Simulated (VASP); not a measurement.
# Ru2S3 (P6/mmm) in VASP: single point with PBE

Aim: the single point of Ru2S3 with PBE.

Program: VASP 6.6.1. These are calculated values, not measurements. Logs are shortened: lines on timing, memory, paths and dates and some standing lists are left out, and cuts for length are marked.

## (1) The cell of the first run

It takes space group P6/mmm (No. 191, hexagonal). Conventional cell: a = 4.511 Å, b = 4.511 Å, c = 4.680 Å, α = 90.00°, β = 90.00°, γ = 120.00°. Within 3.1 Å of Ru (site symmetry -6m2) lie 5 S at 2.34 to 2.60 Å and 3 Ru at 2.60 Å. Within 3.6 Å of S (site symmetry 6/mmm) lie 6 Ru at 2.60 Å and 12 S at 3.50 Å. Within 3.1 Å of S (site symmetry -6m2) lie 2 Ru at 2.34 Å and 3 S at 2.60 Å.

The cell was generated, and may not be a known phase.

## (2) Single point, PBE, collinear spin, ferromagnetic start

The input, INCAR:

```
SYSTEM = Ru2S3
  PREC = Accurate
  ENCUT = 500
  EDIFF = 1E-6
  ISMEAR = 0
  SIGMA = 0.15
  LREAL = .False.
  LASPH = .True.
  NELM = 200
  ALGO = Normal
  ISIF = 2
  LWAVE = .False.
  LCHARG = .False.
  ISPIN = 2
  MAGMOM = 1 1 0 0 0
  LORBIT = 11
  LMAXMIX = 4
  GGA = PE
  NBANDS = 35
  GGA_COMPAT = .False.
```

The input, KPOINTS:

```
Automatic mesh
0
Gamma
  3 3 2
  0 0 0
```

The input, POSCAR:

```
Ru2S3
1.0
    4.5113801569     -0.0000000029      0.0000000000
   -2.2556900760      3.9069698234      0.0000000000
    0.0000000000      0.0000000000      4.6797039115
Ru S
2 3
Direct
    0.3333333333      0.6666666667      0.0000000000
    0.6666666667      0.3333333333      0.0000000000
    0.0000000000      0.0000000000      0.0000000000
    0.3333333333      0.6666666667      0.5000000000
    0.6666666667      0.3333333333      0.5000000000
```

Potentials or basis: VASP PAW PBE potentials, release 64 (Ru_pv, S).

Started as:

```
$ cat potpaw_PBE.64/Ru_pv/POTCAR potpaw_PBE.64/S/POTCAR > POTCAR
$ mpirun -np 1 vasp_std > vasp.out
```

OUTCAR:

```text
SYSTEM = Ru2S3
   PREC = Accurate
   ENCUT = 500
   EDIFF = 1E-6
   ISMEAR = 0
   LREAL = .False.
   LASPH = .True.
   NELM = 200
   ISIF = 2
   ISPIN = 2
   LORBIT = 11
   GGA = PE

 ion  position               nearest neighbor table
   1  0.333  0.667  0.000-   4 2.34   4 2.34   2 2.60   2 2.60   3 2.60   3 2.60   3 2.60   2 2.60

   2  0.667  0.333  0.000-   5 2.34   5 2.34   1 2.60   1 2.60   3 2.60   3 2.60   3 2.60   1 2.60

   3  0.000  0.000  0.000-   1 2.60   2 2.60   1 2.60   2 2.60   2 2.60   1 2.60
   4  0.333  0.667  0.500-   1 2.34   1 2.34   5 2.60   5 2.60   5 2.60
   5  0.667  0.333  0.500-   2 2.34   2 2.34   4 2.60   4 2.60   4 2.60

  LATTYP: Found a hexagonal cell.
 ALAT       =     4.5113801569
 C/A-ratio  =     1.0373109223

  Lattice vectors:

 A1 = (   4.5113801569,  -0.0000000029,   0.0000000000)
 A2 = (  -2.2556900760,   3.9069698234,   0.0000000000)
 A3 = (   0.0000000000,   0.0000000000,   4.6797039115)

Analysis of symmetry for initial positions (statically):
=====================================================================
 Subroutine PRICEL returns:
 Original cell was already a primitive cell.

 Routine SETGRP: Setting up the symmetry group for a
 hexagonal supercell.

 Subroutine GETGRP returns: Found 24 space group operations
 (whereof 24 operations were pure point group operations)
 out of a pool of 24 trial point group operations.

The static configuration has the point symmetry D_6h.

Analysis of symmetry for dynamics (positions and initial velocities):
=====================================================================
 Subroutine PRICEL returns:
 Original cell was already a primitive cell.

 Routine SETGRP: Setting up the symmetry group for a
 hexagonal supercell.

 Subroutine GETGRP returns: Found 24 space group operations
 (whereof 24 operations were pure point group operations)
 out of a pool of 24 trial point group operations.

The dynamic configuration has the point symmetry D_6h.

Analysis of structural, dynamic, and magnetic symmetry:
=====================================================================
 Subroutine PRICEL returns:
 Original cell was already a primitive cell.

 Routine SETGRP: Setting up the symmetry group for a
 hexagonal supercell.

 Subroutine GETGRP returns: Found 24 space group operations
 (whereof 24 operations were pure point group operations)
 out of a pool of 24 trial point group operations.
[... 116 lines left out ...]
   IVDW    =     0    specifies the selected vdW correction
   LEPSILON=     F    determine dielectric tensor
   LRPA    =     F    only Hartree local field effects (RPA)
 spin polarized calculation
 Gauss-broadening in eV      SIGMA  =   0.15
  energy-cutoff  :      500.00
  volume of cell :       82.48
 maximum number of plane-waves:      2112
 NGX is ok and might be reduce to    36

 number of electron      46.0000008 magnetization       0.0170584

 Free energy of the ion-electron system (eV)
  ---------------------------------------------------
  ext. energy  EPLUGINS =         0.00000000
  ---------------------------------------------------
  free energy    TOTEN  =       -28.36454006 eV

  energy without entropy =      -28.29061168  energy(sigma->0) =      -28.32757587

 E-fermi :   8.0271     XC(G=0): -11.4342

 val. band max:        7.8866731614   @ k =   0.3333   0.3333   0.0000
 cond. band min:       8.0354931983   @ k =   0.3333   0.0000   0.5000
 fundamental gap:      0.1488200369
 Fermi energy:         8.0271245590

 spin component 1

 k-point     1 :       0.0000    0.0000    0.0000
  band No.  band energies     occupation
      1     -35.0811      1.00000
      2     -35.0811      1.00000
      3     -34.6651      1.00000
      4     -34.5950      1.00000
      5     -34.5950      1.00000
      6     -34.5451      1.00000
[... 217 lines left out ...]
     34      17.1424      0.00000
     35      17.7667      0.00000
 Fermi energy:         8.0271245590

 spin component 2

 k-point     1 :       0.0000    0.0000    0.0000
  band No.  band energies     occupation
      1     -35.0756      1.00000
      2     -35.0756      1.00000
      3     -34.6604      1.00000
      4     -34.5895      1.00000
      5     -34.5895      1.00000
      6     -34.5404      1.00000
[... 217 lines left out ...]
     34      17.1432      0.00000
     35      17.7707      0.00000

------------------------ aborting loop because EDIFF is reached ----------------------------------------

  FORCE on cell =-STRESS in cart. coord.  units (eV):
  Direction    XX          YY          ZZ          XY          YZ          ZX
  --------------------------------------------------------------------------------------
  -------------------------------------------------------------------------------------
  Total       -0.2792623     -0.2792623      0.0947098      0.0000000      0.0000000     -0.0000000
  in kB       -5.4244414     -5.4244414      1.8396599      0.0000000      0.0000000     -0.0000000
  external PRESSURE =      -3.0030743 kB  Pullay stress =       0.0000000 kB

 VOLUME and BASIS-vectors are now :
 -----------------------------------------------------------------------------
  energy-cutoff  :      500.00
  volume of cell :       82.48
      direct lattice vectors                 reciprocal lattice vectors
     4.511380157 -0.000000003  0.000000000     0.221661657  0.127976417  0.000000000
    -2.255690076  3.906969823  0.000000000     0.000000000  0.255952834  0.000000000
     0.000000000  0.000000000  4.679703911     0.000000000  0.000000000  0.213688733

 POSITION                                       TOTAL-FORCE (eV/Angst)
 -----------------------------------------------------------------------------------
      0.00000      2.60465      0.00000         0.000000      0.000000      0.000000
      2.25569      1.30232      0.00000        -0.000000     -0.000000     -0.000000
      0.00000      0.00000      0.00000        -0.000000      0.000000      0.000000
      0.00000      2.60465      2.33985         0.000000      0.000000      0.000000
      2.25569      1.30232      2.33985        -0.000000     -0.000000      0.000000
 -----------------------------------------------------------------------------------
    total drift:                                0.000000      0.000000      0.000000

  FREE ENERGIE OF THE ION-ELECTRON SYSTEM (eV)
  ---------------------------------------------------
  free  energy   TOTEN  =       -28.3645400634 eV

  energy  without entropy=      -28.2906116824  energy(sigma->0) =      -28.32757587

 total charge

# of ion       s       p       d       tot
------------------------------------------
    1        0.297   6.235   6.065  12.597
    2        0.297   6.235   6.065  12.597
    3        1.334   2.288   0.000   3.622
    4        1.359   2.239   0.000   3.599
    5        1.359   2.239   0.000   3.599
--------------------------------------------------
tot          4.647  19.236  12.131  36.013

 magnetization (x)

# of ion       s       p       d       tot
------------------------------------------
    1        0.000   0.000   0.007   0.007
    2        0.000   0.000   0.007   0.007
    3        0.000   0.003   0.000   0.003
    4       -0.000  -0.001   0.000  -0.001
    5       -0.000  -0.001   0.000  -0.001
--------------------------------------------------
tot          0.000   0.002   0.013   0.015
```

It took 2.7 min on 1 thread of Intel Xeon 8481C, shared host; peak memory 0.24 GiB.

What came out:

```yaml
Free_energy: -28.3645 eV
Pressure: -0.3 GPa
Band_gap_on_the_k_mesh: zero (filled and empty bands overlap)
Net_moment: 0.02 μB per cell
Valence_electrons_inside_the_program's_atomic_spheres: Ru 12.60; S 3.62, 3.60 (each value once)
```

Stress tensor (GPa, compression positive):
```
-0.54  0.00  0.00
 0.00 -0.54  0.00
 0.00  0.00  0.18
```

Caveat: the k points lie up to 0.67 Å⁻¹ apart, too coarse for converged energies and pressures of a metal.

The gap in the log of VASP goes by the Fermi energy; the results here count the filled bands.